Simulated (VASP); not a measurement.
# KMgF3 in VASP: a series of runs

KMgF3 is run at these levels: PBEsol; tasks: single point.

Program: VASP 6.6.1. These are calculated values, not measurements. Logs are shortened: lines on timing, memory, paths and dates and some standing lists are left out, and cuts for length are marked.

## 1. The cell of the first run

Symmetry: Pm-3m, No. 221, cubic system. The conventional cell has a = 3.991 Å, b = 3.991 Å, c = 3.991 Å, α = 90.00°, β = 90.00°, γ = 90.00°. Within 3.7 Å of K (site symmetry m-3m) lie 12 F at 2.82 Å and 8 Mg at 3.46 Å. Within 2.6 Å of Mg (site symmetry m-3m) lie 6 F at 2.00 Å. F (site symmetry 4/mmm) has 2 Mg at 2.00 Å within 2.6 Å.

## 2. Single point, PBEsol

File INCAR:

```
  PREC = Accurate
  ENCUT = 520
  EDIFF = 1E-6
  ISMEAR = 0
  SIGMA = 0.02
  LREAL = False
  LASPH = True
  NELM = 60
  ALGO = Normal
  ISIF = 2
  LWAVE = False
  LCHARG = False
  GGA = PS
  NBANDS = 24
```

File KPOINTS:

```
regular mesh
0
Gamma
  6 6 6
```

File POSCAR:

```
KMgF3
1.0
    3.9912537778      0.0000000000      0.0000000000
    0.0000000000      3.9912537778      0.0000000000
    0.0000000000      0.0000000000      3.9912537778
K Mg F
1 1 3
Direct
    0.5000000000      0.5000000000      0.5000000000
    0.0000000000      0.0000000000      0.0000000000
    0.0000000000      0.5000000000      0.0000000000
    0.0000000000      0.0000000000      0.5000000000
    0.5000000000      0.0000000000      0.0000000000
```

Potentials or basis: VASP PAW PBE potentials, release 64 (K_sv, Mg, F).

The run is started by

```
cat potpaw_PBE.64/K_sv/POTCAR potpaw_PBE.64/Mg/POTCAR potpaw_PBE.64/F/POTCAR > POTCAR
mpirun -np 1 vasp_std > vasp.out
```

OUTCAR:

```text
PREC = Accurate
   ENCUT = 520
   EDIFF = 1E-6
   ISMEAR = 0
   LREAL = False
   LASPH = True
   NELM = 60
   ISIF = 2
   GGA = PS

 ion  position               nearest neighbor table
   1  0.500  0.500  0.500-   3 2.82   4 2.82   5 2.82   3 2.82   5 2.82   4 2.82   5 2.82   5 2.82
                             3 2.82   4 2.82   3 2.82   4 2.82   2 3.46   2 3.46   2 3.46   2 3.46
   2  0.000  0.000  0.000-   3 2.00   4 2.00   5 2.00   4 2.00   3 2.00   5 2.00   1 3.46   1 3.46
                             1 3.46   1 3.46   1 3.46   1 3.46   1 3.46   1 3.46
   3  0.000  0.500  0.000-   2 2.00   2 2.00   1 2.82   1 2.82   1 2.82   1 2.82
   4  0.000  0.000  0.500-   2 2.00   2 2.00   1 2.82   1 2.82   1 2.82   1 2.82
   5  0.500  0.000  0.000-   2 2.00   2 2.00   1 2.82   1 2.82   1 2.82   1 2.82

  LATTYP: Found a simple cubic cell.
 ALAT       =     3.9912537778

  Lattice vectors:

 A1 = (   3.9912537778,   0.0000000000,   0.0000000000)
 A2 = (   0.0000000000,   3.9912537778,   0.0000000000)
 A3 = (   0.0000000000,   0.0000000000,   3.9912537778)

Analysis of symmetry for initial positions (statically):
=====================================================================
 Subroutine PRICEL returns:
 Original cell was already a primitive cell.

 Routine SETGRP: Setting up the symmetry group for a
 simple cubic supercell.

 Subroutine GETGRP returns: Found 48 space group operations
 (whereof 48 operations were pure point group operations)
 out of a pool of 48 trial point group operations.

The static configuration has the point symmetry O_h .

Analysis of symmetry for dynamics (positions and initial velocities):
=====================================================================
 Subroutine PRICEL returns:
 Original cell was already a primitive cell.

 Routine SETGRP: Setting up the symmetry group for a
 simple cubic supercell.

 Subroutine GETGRP returns: Found 48 space group operations
 (whereof 48 operations were pure point group operations)
 out of a pool of 48 trial point group operations.

The dynamic configuration has the point symmetry O_h .

 Subroutine INISYM returns: Found 48 space group operations
 (whereof 48 operations are pure point group operations),
 and found     1 'primitive' translations

----------------------------------------------------------------------------------------

                                     Primitive cell

  volume of cell :      63.5811

  direct lattice vectors                    reciprocal lattice vectors
     3.991253778  0.000000000  0.000000000     0.250547837  0.000000000  0.000000000
     0.000000000  3.991253778  0.000000000     0.000000000  0.250547837  0.000000000
     0.000000000  0.000000000  3.991253778     0.000000000  0.000000000  0.250547837

  length of vectors
     3.991253778  3.991253778  3.991253778     0.250547837  0.250547837  0.250547837

  position of ions in fractional coordinates (direct lattice)
     0.500000000  0.500000000  0.500000000
     0.000000000  0.000000000  0.000000000
     0.000000000  0.500000000  0.000000000
     0.000000000  0.000000000  0.500000000
     0.500000000  0.000000000  0.000000000

  ion indices of the primitive-cell ions
   primitive index   ion index
                 1           1
                 2           2
                 3           3
                 4           4
                 5           5

----------------------------------------------------------------------------------------

 KPOINTS: regular mesh

Automatic generation of k-mesh.
 Grid dimensions read from file:
 generate k-points for:    6    6    6

 Generating k-lattice:

  Cartesian coordinates                     Fractional coordinates (reciprocal lattice)
     0.041757973  0.000000000  0.000000000     0.166666667  0.000000000  0.000000000
     0.000000000  0.041757973  0.000000000     0.000000000  0.166666667  0.000000000
     0.000000000  0.000000000  0.041757973     0.000000000  0.000000000  0.166666667

  Length of vectors
     0.041757973  0.041757973  0.041757973

  Shift w.r.t. Gamma in fractional coordinates (k-lattice)
     0.000000000  0.000000000  0.000000000

 Subroutine IBZKPT returns following result:
 ===========================================

 Found     20 irreducible k-points:

 Following reciprocal coordinates:
            Coordinates               Weight
  0.000000  0.000000  0.000000      1.000000
  0.166667  0.000000  0.000000      6.000000
  0.333333  0.000000  0.000000      6.000000
  0.500000  0.000000  0.000000      3.000000
  0.166667  0.166667  0.000000     12.000000
  0.333333  0.166667  0.000000     24.000000
[... 12 lines left out ...]
  0.500000  0.500000  0.333333      6.000000
  0.500000  0.500000  0.500000      1.000000
   k-points           NKPTS =     20   k-points in BZ     NKDIM =     20   number of bands    NBANDS=     24
   number of dos      NEDOS =    301   number of ions     NIONS =      5
   total plane-waves  NPLWV =  27000
   dimension x,y,z NGX =    30 NGY =   30 NGZ =   30
   dimension x,y,z NGXF=    60 NGYF=   60 NGZF=   60
   ions per type =               1   1   3
   NGX,Y,Z   is equivalent  to a cutoff of  12.50, 12.50, 12.50 a.u.
   NGXF,Y,Z  is equivalent  to a cutoff of  24.99, 24.99, 24.99 a.u.
 SYSTEM =  unknown system
   PREC   = accura    normal or accurate (medium, high low for compatibility)
   ISTART =      0    job   : 0-new  1-cont  2-samecut
   ICHARG =      2    charge: 1-file 2-atom 10-const
   ISPIN  =      1    spin polarized calculation?
   LNONCOLLINEAR =      F non collinear calculations
   LSORBIT =      F    spin-orbit coupling
   LASPH  =      T    aspherical Exc in radial PAW
   ENCUT  =  520.0 eV  38.22 Ry    6.18 a.u.   7.42  7.42  7.42*2*pi/ulx,y,z
   NELM   =     60;   NELMIN=  2; NELMDL= -5     # of ELM steps
   EDIFF  = 0.1E-05   stopping-criterion for ELM
   LREAL  =      F    real-space projection
   EDIFFG = 0.1E-04   stopping-criterion for IOM
   NSW    =      0    number of steps for IOM
   IBRION =     -1    ionic relax: 0-MD 1-quasi-New 2-CG
   NFREE  =      0    steps in history (QN), initial steepest desc. (CG)
   ISIF   =      2    stress and relaxation
   ISYM   =      2    0-nonsym 1-usesym 2-fastsym
   POTIM  = 0.5000    time-step for ionic-motion
   TEBEG  =    0.0;   TEEND  =   0.0 temperature during run
   PSTRESS=    0.0 pullay stress
   NELECT =      32.0000    total number of electrons
   NUPDOWN=      -1.0000    fix difference up-down
   EMIN   =  10.00;   EMAX   =-10.00  energy-range for DOS
   EFERMI =   0.00;   METHOD = LEGACY
   ISMEAR =     0;   SIGMA  =   0.02  broadening in eV -4-tet -1-fermi 0-gaus
   EFERMI_NEDOS =   21; number of points for ismear=-14 and -15
   IALGO  =     38    algorithm
   IMIX   =      4    mixing-type and parameters
     AMIX     =   0.40;   BMIX     =  1.00
     AMIX_MAG =   1.60;   BMIX_MAG =  1.00
  volume/ion in A,a.u.               =      12.72        85.81
  Fermi-wavevector in a.u.,A,eV,Ry     =   1.302213  2.460826 23.072211  1.695760
  Thomas-Fermi vector in A             =   2.433296
   LORBIT       =      0    0 simple, 1 ext, 2 COOP (PROOUT), +10 PAW based schemes
   GGA     = PS    functional components
   LHFCALC =     F    Hartree Fock is set to
   AEXX    =    0.0000 exact exchange contribution
   IVDW    =     0    specifies the selected vdW correction
   LEPSILON=     F    determine dielectric tensor
   LRPA    =     F    only Hartree local field effects (RPA)
 non-spin polarized calculation
 Gauss-broadening in eV      SIGMA  =   0.02
  energy-cutoff  :      520.00
  volume of cell :       63.58
 maximum number of plane-waves:      1743
 NGX is ok and might be reduce to    30

 number of electron      31.9999958 magnetization

 Free energy of the ion-electron system (eV)
  ---------------------------------------------------
  ext. energy  EPLUGINS =         0.00000000
  ---------------------------------------------------
  free energy    TOTEN  =       -25.26309703 eV

  energy without entropy =      -25.26309703  energy(sigma->0) =      -25.26309703

 E-fermi :  -1.6088     XC(G=0):  -9.9240

 val. band max:       -1.7265801840   @ k =   0.5000   0.5000   0.5000
 cond. band min:       5.3662668996   @ k =   0.0000   0.0000   0.0000
 fundamental gap:      7.0928470837
 Fermi energy:        -1.6087596144

 k-point     1 :       0.0000    0.0000    0.0000
  band No.  band energies     occupation
      1     -27.2113      2.00000
      2     -21.7272      2.00000
      3     -21.0632      2.00000
      4     -21.0632      2.00000
      5     -10.7753      2.00000
      6     -10.7753      2.00000
[... 16 lines left out ...]
     23      12.0935      0.00000
     24      14.9501      0.00000

 k-point     2 :       0.1667    0.0000    0.0000
  band No.  band energies     occupation
      1     -27.2040      2.00000
      2     -21.6971      2.00000
      3     -21.1009      2.00000
      4     -21.0607      2.00000
      5     -10.7714      2.00000
      6     -10.7610      2.00000
[... 16 lines left out ...]
     23      12.0879      0.00000
     24      14.8433      0.00000

 k-point     3 :       0.3333    0.0000    0.0000
  band No.  band energies     occupation
      1     -27.1894      2.00000
      2     -21.6225      2.00000
      3     -21.1901      2.00000
      4     -21.0561      2.00000
      5     -10.7637      2.00000
      6     -10.7319      2.00000
[... 16 lines left out ...]
     23      12.0711      0.00000
     24      14.4850      0.00000

 k-point     4 :       0.5000    0.0000    0.0000
  band No.  band energies     occupation
      1     -27.1820      2.00000
      2     -21.5714      2.00000
      3     -21.2480      2.00000
      4     -21.0530      2.00000
      5     -10.7598      2.00000
      6     -10.7172      2.00000
[... 16 lines left out ...]
     23      12.6281      0.00000
     24      13.5547      0.00000

 k-point     5 :       0.1667    0.1667    0.0000
  band No.  band energies     occupation
      1     -27.1972      2.00000
      2     -21.6650      2.00000
      3     -21.1159      2.00000
      4     -21.0792      2.00000
      5     -10.7924      2.00000
      6     -10.7472      2.00000
[... 16 lines left out ...]
     23      12.1244      0.00000
     24      14.2512      0.00000

 k-point     6 :       0.3333    0.1667    0.0000
  band No.  band energies     occupation
      1     -27.1836      2.00000
      2     -21.5862      2.00000
      3     -21.1946      2.00000
      4     -21.0825      2.00000
      5     -10.7951      2.00000
      6     -10.7391      2.00000
[... 16 lines left out ...]
     23      12.1813      0.00000
     24      13.8171      0.00000
[... 271 lines left out ...]
 k-point    17 :       0.3333    0.3333    0.3333
  band No.  band energies     occupation
      1     -27.1590      2.00000
      2     -21.3944      2.00000
      3     -21.2054      2.00000
      4     -21.2054      2.00000
      5     -10.8869      2.00000
      6     -10.8869      2.00000
[... 16 lines left out ...]
     23      13.0552      0.00000
     24      13.7681      0.00000

 k-point    18 :       0.5000    0.3333    0.3333
  band No.  band energies     occupation
      1     -27.1546      2.00000
      2     -21.3317      2.00000
      3     -21.2562      2.00000
      4     -21.2010      2.00000
      5     -10.9118      2.00000
      6     -10.9055      2.00000
[... 16 lines left out ...]
     23      12.4753      0.00000
     24      13.4365      0.00000

 k-point    19 :       0.5000    0.5000    0.3333
  band No.  band energies     occupation
      1     -27.1506      2.00000
      2     -21.2618      2.00000
      3     -21.2537      2.00000
      4     -21.2537      2.00000
      5     -10.9389      2.00000
      6     -10.9389      2.00000
[... 16 lines left out ...]
     23      12.8195      0.00000
     24      12.8195      0.00000

 k-point    20 :       0.5000    0.5000    0.5000
  band No.  band energies     occupation
      1     -27.1471      2.00000
      2     -21.2486      2.00000
      3     -21.2486      2.00000
      4     -21.2486      2.00000
      5     -10.9676      2.00000
      6     -10.9676      2.00000
[... 16 lines left out ...]
     23      13.1852      0.00000
     24      13.1852      0.00000

------------------------ aborting loop because EDIFF is reached ----------------------------------------

  FORCE on cell =-STRESS in cart. coord.  units (eV):
  Direction    XX          YY          ZZ          XY          YZ          ZX
  --------------------------------------------------------------------------------------
  -------------------------------------------------------------------------------------
  Total       -0.1529435     -0.1529435     -0.1529435     -0.0000000     -0.0000000      0.0000000
  in kB       -3.8540178     -3.8540178     -3.8540178     -0.0000000     -0.0000000      0.0000000
  external PRESSURE =      -3.8540178 kB  Pullay stress =       0.0000000 kB

 VOLUME and BASIS-vectors are now :
 -----------------------------------------------------------------------------
  energy-cutoff  :      520.00
  volume of cell :       63.58
      direct lattice vectors                 reciprocal lattice vectors
     3.991253778  0.000000000  0.000000000     0.250547837  0.000000000  0.000000000
     0.000000000  3.991253778  0.000000000     0.000000000  0.250547837  0.000000000
     0.000000000  0.000000000  3.991253778     0.000000000  0.000000000  0.250547837

 POSITION                                       TOTAL-FORCE (eV/Angst)
 -----------------------------------------------------------------------------------
      1.99563      1.99563      1.99563         0.000000      0.000000      0.000000
      0.00000      0.00000      0.00000         0.000000      0.000000      0.000000
      0.00000      1.99563      0.00000         0.000000      0.000000      0.000000
      0.00000      0.00000      1.99563         0.000000      0.000000      0.000000
      1.99563      0.00000      0.00000         0.000000      0.000000      0.000000
 -----------------------------------------------------------------------------------
    total drift:                                0.000000     -0.000000      0.000000

  FREE ENERGIE OF THE ION-ELECTRON SYSTEM (eV)
  ---------------------------------------------------
  free  energy   TOTEN  =       -25.2630970284 eV

  energy  without entropy=      -25.2630970284  energy(sigma->0) =      -25.26309703
```

It took 49 s on 1 thread of Oxide Virtual Turin-like, shared host; peak memory 0.14 GiB.

Results:

```yaml
Free_energy: -25.2631 eV
Pressure: -0.4 GPa
Band_gap_on_the_k_mesh: 7.09 eV (least direct gap 7.42 eV)
```

Caveat: the PAW data sets were made with another functional, which shifts forces and pressure a little. A k mesh can miss the band edges.

## 3. Single point, PBEsol

File INCAR:

```
SYSTEM = KMgF3
  PREC = Accurate
  ENCUT = 520
  EDIFF = 1E-6
  ISMEAR = 0
  SIGMA = 0.02
  LREAL = .FALSE.
  LASPH = .TRUE.
  NELM = 60
  ALGO = Normal
  ISIF = 2
  LWAVE = .FALSE.
  LCHARG = .TRUE.
  GGA = PS
  LELF = .TRUE.
  LVHAR = .TRUE.
  NBANDS = 24
```

File KPOINTS:

```
Automatic mesh
0
G
  6 6 6
  0 0 0
```

POSCAR is that of step 2.

Potentials or basis: VASP PAW PBE potentials, release 64 (K_sv, Mg, F).

The run is started by

```
cat potpaw_PBE.64/K_sv/POTCAR potpaw_PBE.64/Mg/POTCAR potpaw_PBE.64/F/POTCAR > POTCAR
mpirun -np 1 vasp_std > vasp.out
```

Run time: 37 s. Hardware: 1 thread of Oxide Virtual Turin-like, shared host; peak memory 0.15 GiB.

Results (log left out):

* Free energy: -25.2631 eV
* Pressure: -0.4 GPa
* Band gap on the k mesh: 7.09 eV (least direct gap 7.42 eV)

Levels at points of the mesh, in eV from the valence-band top:
```
           k point  band 13  band 14  band 15  band 16  band 17  band 18  band 19  band 20
(0.00, 0.00, 0.00)    -0.63    -0.32    -0.32    -0.32     7.09     9.94     9.94    12.13
(0.50, 0.00, 0.00)    -0.87    -0.87    -0.53    -0.53     9.93    10.25    11.00    12.72
(0.50, 0.50, 0.00)    -1.05    -0.90    -0.90    -0.02    10.78    11.56    12.41    12.41
(0.50, 0.50, 0.50)    -1.12     0.00     0.00     0.00    10.29    10.29    10.29    13.77
```

Caveat: the PAW data sets were made with another functional, which shifts forces and pressure a little.

## 4. Single point, PBEsol (biaxial strain in the a-b plane: -3.0 %, then relaxed in part)

File INCAR:

```
ALGO = Normal
EDIFF = 1E-6
ENCUT = 520
GGA = PS
ISIF = 2
ISMEAR = 0
LASPH = True
LCHARG = False
LREAL = False
LWAVE = False
NBANDS = 24
NELM = 100
PREC = Accurate
SIGMA = 0.02
```

File KPOINTS:

```
k-points
0
Gamma
  6 6 6
```

Edit POSCAR of step 3 so:

```diff
@@ -2,5 +2,5 @@
 1.0
-    3.9912537778      0.0000000000      0.0000000000
-    0.0000000000      3.9912537778      0.0000000000
-    0.0000000000      0.0000000000      3.9912537778
+    3.8715161645      0.0000000000      0.0000000000
+    0.0000000000      3.8715161645      0.0000000000
+    0.0000000000      0.0000000000      4.0663782493
 K Mg F
```

The run is started by

```
cat potpaw_PBE.64/K_sv/POTCAR potpaw_PBE.64/Mg/POTCAR potpaw_PBE.64/F/POTCAR > POTCAR
mpirun -np 1 vasp_std > vasp.out
```

It took 60 s on 1 thread of Oxide Virtual Turin-like, shared host; peak memory 0.17 GiB.

The run converged. Its results:

```
Free energy            : -25.2019 eV
Pressure               : 3.3 GPa
Band gap on the k mesh : 7.37 eV (least direct gap 7.72 eV)
```

Stress tensor (GPa, compression positive):
```
 5.17  0.00  0.00
 0.00  5.17  0.00
 0.00  0.00 -0.35
```

Levels at points of the mesh, in eV from the valence-band top:
| k point | band 14 | band 15 | band 16 | band 17 | band 18 | band 19 |
| --- | --- | --- | --- | --- | --- | --- |
| (0.00, 0.00, 0.00) | -0.36 | -0.35 | -0.35 | 7.37 | 9.84 | 10.07 |
| (0.50, 0.00, 0.00) | -0.98 | -0.60 | -0.58 | 10.22 | 10.66 | 11.20 |
| (0.50, 0.50, 0.00) | -0.82 | -0.82 | -0.02 | 11.03 | 11.91 | 12.65 |
| (0.00, 0.00, 0.50) | -0.79 | -0.59 | -0.59 | 10.04 | 10.57 | 10.82 |
| (0.50, 0.00, 0.50) | -1.06 | -1.04 | -0.09 | 10.95 | 11.65 | 12.63 |
| (0.50, 0.50, 0.50) | -0.05 | -0.05 | 0.00 | 10.40 | 10.40 | 10.42 |

Caveat: the cell differs from its parent crystal (biaxial strain in the a-b plane: -3.0 %, then relaxed in part); the stress differs along the axes, from -0 to 5 GPa; the PAW data sets were made with another functional, which shifts forces and pressure a little. A k mesh can miss the band edges.

## 5. Single point, PBEsol (biaxial strain in the a-b plane: -3.0 %)

File INCAR:

```
SYSTEM = KMgF3
PREC = Accurate
ENCUT = 520
EDIFF = 1E-7
ISMEAR = 0
SIGMA = 0.02
LREAL = .False.
LASPH = .True.
NELM = 80
ALGO = Normal
ISIF = 2
LWAVE = .False.
LCHARG = .False.
GGA = PS
NBANDS = 24
```

File KPOINTS:

```
regular mesh
0
Gamma
  6 6 6
  0 0 0
```

Edit POSCAR of step 4 so:

```diff
@@ -4,3 +4,3 @@
     0.0000000000      3.8715161645      0.0000000000
-    0.0000000000      0.0000000000      4.0663782493
+    0.0000000000      0.0000000000      4.0630963458
 K Mg F
```

The run is started by

```
cat potpaw_PBE.64/K_sv/POTCAR potpaw_PBE.64/Mg/POTCAR potpaw_PBE.64/F/POTCAR > POTCAR
mpirun -np 1 vasp_std > vasp.out
```

It took 66 s on 1 thread of Oxide Virtual Turin-like, shared host; peak memory 0.17 GiB.

Results (log left out):

- Free energy: -25.2018 eV
- Pressure: 3.4 GPa
- Band gap on the k mesh: 7.38 eV (least direct gap 7.73 eV)

Stress tensor (GPa, compression positive):
```
 5.22  0.00  0.00
 0.00  5.22  0.00
 0.00  0.00 -0.23
```

Levels at points of the mesh, in eV from the valence-band top:
```csv
k point,band 13,band 14,band 15,band 16,band 17,band 18,band 19,band 20
"(0.00, 0.00, 0.00)",-0.67,-0.36,-0.35,-0.35,7.38,9.84,10.07,12.09
"(0.50, 0.00, 0.00)",-1.02,-0.98,-0.60,-0.58,10.22,10.67,11.20,12.66
"(0.50, 0.50, 0.00)",-1.27,-0.82,-0.82,-0.02,11.04,11.91,12.66,12.66
"(0.00, 0.00, 0.50)",-0.80,-0.80,-0.59,-0.59,10.05,10.58,10.83,12.90
"(0.50, 0.00, 0.50)",-1.06,-1.06,-1.04,-0.09,10.96,11.66,12.64,12.78
"(0.50, 0.50, 0.50)",-1.13,-0.05,-0.05,0.00,10.41,10.41,10.42,13.70
```

Caveat: the cell differs from its parent crystal (biaxial strain in the a-b plane: -3.0 %); the stress differs along the axes, from -0 to 5 GPa; the PAW data sets were made with another functional, which shifts forces and pressure a little. A k mesh can miss the band edges.

(Part 1 of 2 ends here.)
